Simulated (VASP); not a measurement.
# InSe in VASP: single point with r2SCAN

Aim: the single point of InSe with r2SCAN.

All numbers are computed with VASP 6.6.1; they aren't measurements. Logs are shortened: lines on timing, memory, paths and dates and some standing lists are left out, and cuts for length are marked.

### Step 1. The cell of the first run

The cell holds a sheet with vacuum, 4 atoms: a = 4.036 Å, b = 4.036 Å, c = 34.520 Å, α = 90.00°, β = 90.00°, γ = 120.00°.

### Step 2. Single point, r2SCAN

POSCAR reads:

```
InSe
1.0
    4.0358489755      0.0000000000      0.0000000000
   -2.0179244877      3.4951477386      0.0000000000
    0.0000000000      0.0000000000     34.5200000026
Se In
2 2
Direct
    0.6666666667      0.3333333333      0.2033206592
    0.6666666667      0.3333333333      0.3575136398
    0.3333333333      0.6666666667      0.2399129917
    0.3333333333      0.6666666667      0.3209213072
```

INCAR.step1 reads:

```
SYSTEM = InSe
ALGO     = Normal         ! electronic algorithm
DIPOL    = 0.5 0.5 0.280
EDIFF    = 1E-5           ! SCF threshold, eV
ENCUT    = 440            ! plane-wave cutoff, eV
GGA      = PE             ! functional
GGA_COMPAT= .FALSE.      
IDIPOL   = 3            
ISMEAR   = 0              ! smearing method
LASPH    = .TRUE.         ! aspherical terms in the spheres
LCHARG   = .FALSE.        ! write CHGCAR
LDIPOL   = .TRUE.       
LREAL    = .FALSE.        ! projectors in reciprocal space
LWAVE    = .TRUE.         ! write WAVECAR
NBANDS   = 27             ! bands
NELM     = 120            ! most SCF steps
NELMDL   = -8           
PREC     = Accurate       ! precision mode
SIGMA    = 0.03           ! smearing width, eV
```

INCAR.step2 reads:

```
SYSTEM = InSe
ALGO     = Normal         ! electronic algorithm
DIPOL    = 0.5 0.5 0.280
EDIFF    = 1E-6           ! SCF threshold, eV
ENCUT    = 440            ! plane-wave cutoff, eV
GGA_COMPAT= .FALSE.      
IDIPOL   = 3            
ISIF     = 2              ! what is computed and relaxed
ISMEAR   = 0              ! smearing method
ISTART   = 1            
LASPH    = .TRUE.         ! aspherical terms in the spheres
LCHARG   = .FALSE.        ! write CHGCAR
LDIPOL   = .TRUE.       
LMIXTAU  = .TRUE.       
LREAL    = .FALSE.        ! projectors in reciprocal space
LWAVE    = .FALSE.        ! write WAVECAR
METAGGA  = R2SCAN         ! meta-GGA
NBANDS   = 27             ! bands
NELM     = 120            ! most SCF steps
PREC     = Accurate       ! precision mode
SIGMA    = 0.03           ! smearing width, eV
```

KPOINTS reads:

```
k-points
0
G
  12 12 1
  0 0 0
```

Potentials or basis: VASP PAW PBE potentials, release 64 (Se, In_d).

Started as:

```sh
$ cat potpaw_PBE.64/Se/POTCAR potpaw_PBE.64/In_d/POTCAR > POTCAR
$ cp INCAR.step1 INCAR
$ mpirun -np 1 vasp_std > vasp.out
$ cp INCAR.step2 INCAR
$ mpirun -np 1 vasp_std > vasp.out
```

OUTCAR:

```text
SYSTEM = InSe
   EDIFF = 1E-6
   ENCUT = 440
   ISIF = 2
   ISMEAR = 0
   ISTART = 1
   LASPH = .TRUE.
   LREAL = .FALSE.
   METAGGA = R2SCAN
   NELM = 120
   PREC = Accurate

 ion  position               nearest neighbor table
   1  0.667  0.333  0.203-   3 2.65   3 2.65   3 2.65
   2  0.667  0.333  0.358-   4 2.65   4 2.65   4 2.65
   3  0.333  0.667  0.240-   1 2.65   1 2.65   1 2.65   4 2.80
   4  0.333  0.667  0.321-   2 2.65   2 2.65   2 2.65   3 2.80

  LATTYP: Found a hexagonal cell.
 ALAT       =     4.0358489755
 C/A-ratio  =     8.5533428560

  Lattice vectors:

 A1 = (   4.0358489755,   0.0000000000,   0.0000000000)
 A2 = (  -2.0179244877,   3.4951477386,   0.0000000000)
 A3 = (   0.0000000000,   0.0000000000,  34.5200000026)

Analysis of symmetry for initial positions (statically):
=====================================================================
 Subroutine PRICEL returns:
 Original cell was already a primitive cell.

 Routine SETGRP: Setting up the symmetry group for a
 hexagonal supercell.

 Subroutine GETGRP returns: Found 12 space group operations
 (whereof  6 operations were pure point group operations)
 out of a pool of 24 trial point group operations.

The static configuration has the point symmetry C_3v.
 The point group associated with its full space group is D_3h.

Analysis of symmetry for dynamics (positions and initial velocities):
=====================================================================
 Subroutine PRICEL returns:
 Original cell was already a primitive cell.

 Routine SETGRP: Setting up the symmetry group for a
 hexagonal supercell.

 Subroutine GETGRP returns: Found 12 space group operations
 (whereof  6 operations were pure point group operations)
 out of a pool of 24 trial point group operations.

The dynamic configuration has the point symmetry C_3v.
 The point group associated with its full space group is D_3h.

 Subroutine INISYM returns: Found 12 space group operations
 (whereof  6 operations are pure point group operations),
 and found     1 'primitive' translations

----------------------------------------------------------------------------------------

                                     Primitive cell

  volume of cell :     486.9353

  direct lattice vectors                    reciprocal lattice vectors
     4.035848976  0.000000000  0.000000000     0.247779341  0.143055469  0.000000000
[... 81 lines left out ...]
   LASPH  =      T    aspherical Exc in radial PAW
   ENCUT  =  440.0 eV  32.34 Ry    5.69 a.u.   6.90  6.90 59.04*2*pi/ulx,y,z
   NELM   =    120;   NELMIN=  2; NELMDL=  0     # of ELM steps
   EDIFF  = 0.1E-05   stopping-criterion for ELM
   LREAL  =      F    real-space projection
[... 7 lines left out ...]
   TEBEG  =    0.0;   TEEND  =   0.0 temperature during run
   PSTRESS=    0.0 pullay stress
   NELECT =      38.0000    total number of electrons
   NUPDOWN=      -1.0000    fix difference up-down
   EMIN   =  10.00;   EMAX   =-10.00  energy-range for DOS
   EFERMI =   0.00;   METHOD = LEGACY
   ISMEAR =     0;   SIGMA  =   0.03  broadening in eV -4-tet -1-fermi 0-gaus
   EFERMI_NEDOS =   21; number of points for ismear=-14 and -15
   IALGO  =     38    algorithm
   IMIX   =      4    mixing-type and parameters
     AMIX     =   0.40;   BMIX     =  1.00
     AMIX_MAG =   1.60;   BMIX_MAG =  1.00
  volume/ion in A,a.u.               =     121.73       821.50
  Fermi-wavevector in a.u.,A,eV,Ry     =   0.699593  1.322040  6.659109  0.489431
  Thomas-Fermi vector in A             =   1.783515
   LORBIT       =      0    0 simple, 1 ext, 2 COOP (PROOUT), +10 PAW based schemes
   METAGGA = R2SCAN    functional components
   LHFCALC =     F    Hartree Fock is set to
   AEXX    =    0.0000 exact exchange contribution
   IVDW    =     0    specifies the selected vdW correction
   LEPSILON=     F    determine dielectric tensor
   LRPA    =     F    only Hartree local field effects (RPA)
 non-spin polarized calculation
 Gauss-broadening in eV      SIGMA  =   0.03
  energy-cutoff  :      440.00
  volume of cell :      486.94
 maximum number of plane-waves:     10235
 NGX is ok and might be reduce to    28

 number of electron      37.9999993 magnetization

 dipolmoment           0.000000      0.000000      0.000001 electrons x Angstroem

 Free energy of the ion-electron system (eV)
  ---------------------------------------------------
  ext. energy  EPLUGINS =         0.00000000
  ---------------------------------------------------
  free energy    TOTEN  =       -76.43030233 eV

  energy without entropy =      -76.43030233  energy(sigma->0) =      -76.43030233

 E-fermi :  -3.8224     XC(G=0):  -2.4594

 val. band max:       -3.9617921206   @ k =   0.0833   0.0833   0.0000
 cond. band min:      -2.0248435826   @ k =   0.0000   0.0000   0.0000
 fundamental gap:      1.9369485380
 Fermi energy:        -3.8223938265

 k-point     1 :       0.0000    0.0000    0.0000
  band No.  band energies     occupation
      1     -18.5272      2.00000
      2     -18.3414      2.00000
      3     -18.3414      2.00000
      4     -18.2528      2.00000
      5     -18.2528      2.00000
      6     -18.2289      2.00000
[... 559 lines left out ...]
     26       4.2130      0.00000
     27       4.6440      0.00000

------------------------ aborting loop because EDIFF is reached ----------------------------------------

 vacuum level on the upper side and lower side of the slab       (xc-potential included)        -0.004        -0.003

  FORCE on cell =-STRESS in cart. coord.  units (eV):
  Direction    XX          YY          ZZ          XY          YZ          ZX
  --------------------------------------------------------------------------------------
  -------------------------------------------------------------------------------------
  Total        0.0270565      0.0270565      0.0365264      0.0000000      0.0000000      0.0000000
  in kB        0.0890246      0.0890246      0.1201838      0.0000000      0.0000000      0.0000000
  external PRESSURE =       0.0994110 kB  Pullay stress =       0.0000000 kB

 VOLUME and BASIS-vectors are now :
 -----------------------------------------------------------------------------
  energy-cutoff  :      440.00
  volume of cell :      486.94
      direct lattice vectors                 reciprocal lattice vectors
     4.035848976  0.000000000  0.000000000     0.247779341  0.143055469  0.000000000
    -2.017924488  3.495147739  0.000000000     0.000000000  0.286110939  0.000000000
     0.000000000  0.000000000 34.520000003     0.000000000  0.000000000  0.028968714

 POSITION                                       TOTAL-FORCE (eV/Angst)
 -----------------------------------------------------------------------------------
      2.01792      1.16505      7.01863         0.000000      0.000000     -0.015780
      2.01792      1.16505     12.34137         0.000000     -0.000000      0.015780
     -0.00000      2.33010      8.28180        -0.000000      0.000000      0.009262
     -0.00000      2.33010     11.07820        -0.000000      0.000000     -0.009262
 -----------------------------------------------------------------------------------
    total drift:                               -0.000000      0.000000      0.000219

  FREE ENERGIE OF THE ION-ELECTRON SYSTEM (eV)
  ---------------------------------------------------
  free  energy   TOTEN  =       -76.4303023338 eV

  energy  without entropy=      -76.4303023338  energy(sigma->0) =      -76.43030233

 vacuum level on the upper side and lower side of the slab         2.245         2.245
```

Wall time 38 min (1 thread of Oxide Virtual Turin-like, shared host); peak memory 0.55 GiB.

Results:

- Free energy: -76.4303 eV
- Largest force: 0.016 eV/Å
- Band gap on the k mesh: 1.94 eV (least direct gap 2.00 eV)

Forces on the atoms (eV/Å):
```
Se   0.000  0.000 -0.016
Se   0.000  0.000  0.016
In   0.000  0.000  0.009
In   0.000  0.000 -0.009
```

Caveat: the PAW data sets were made with another functional, which shifts forces and pressure a little; spin-orbit coupling is left out, which moves the levels of the heavy elements.
